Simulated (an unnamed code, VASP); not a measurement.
## Two plane-wave programs on Ta

Contents of POSCAR:

```
Ta
1.0
   -1.6576992492      1.6576992492      1.6576992492
    1.6576992492     -1.6576992492      1.6576992492
    1.6576992492      1.6576992492     -1.6576992492
Ta
1
Direct
    0.0000000000      0.0000000000      0.0000000000
```

File INCAR.step1:

```
ALGO = Normal
EDIFF = 1E-5
ENCUT = 520
GGA = PE
ISIF = 2
ISMEAR = 0
KPAR = 2
LASPH = True
LREAL = False
LWAVE = True
NBANDS = 12
NELM = 80
PREC = Accurate
SIGMA = 0.05
```

The input INCAR.step2:

```
ALGO = Normal
EDIFF = 1E-7
ENCUT = 520
GGA = PE
HFSCREEN = 0.2079
ISIF = 2
ISMEAR = 0
ISTART = 1
KPAR = 2
LASPH = True
LCHARG = True
LHFCALC = True
LREAL = False
LVHAR = True
LWAVE = False
NBANDS = 12
NELM = 80
PREC = Accurate
PRECFOCK = Normal
SIGMA = 0.05
```

KPOINTS

```
k-points
0
Gamma
  10 10 10
```

Input for the unnamed code:

```yaml
crystal:
  lattice:
    - [-1.6576992492, 1.6576992492, 1.6576992492]
    - [1.6576992492, -1.6576992492, 1.6576992492]
    - [1.6576992492, 1.6576992492, -1.6576992492]
  atoms:
    - { symbol: Ta, position: [0.0, 0.0, 0.0] }
basis:
  ecutwfc: 420
  ecutrho_ratio: 4
kpoints:
  mp_grid: { grid: [10, 10, 10] }
hamiltonian:
  xc: hse06
scf:
  occupations: { method: gaussian, width: 0.05 }
output:
  forces: true
  stress: true
  eigenvalues: true
```

Alike in both runs: task single point; functional HSE06; k mesh 10 × 10 × 10; occupations gaussian, width 0.05 eV; no spin polarisation.

|  | VASP | unnamed code |
| --- | --- | --- |
| version | VASP 6.6.1 | unnamed code |
| potentials or method | VASP PAW PBE potentials, release 64 (Ta_pv) | scalar-relativistic, plane waves, PAW |
| plane-wave cutoff (eV) | 520 | 420 |
| valence electrons in the cell | 11 | 13 |

|  | VASP | unnamed code | unnamed code less VASP |
| --- | --- | --- | --- |
| pressure (GPa) | -1.8 | -0.7 | +1.15 |

VASP's potentials hold 11 valence electrons a cell and the unnamed code's 13, so a difference there can come from the potentials and not from the codes. The unnamed code's warnings: filled band counts differ across k points, stress exchange threshold loose, stress scf threshold loose.

Spin-orbit coupling is off throughout.
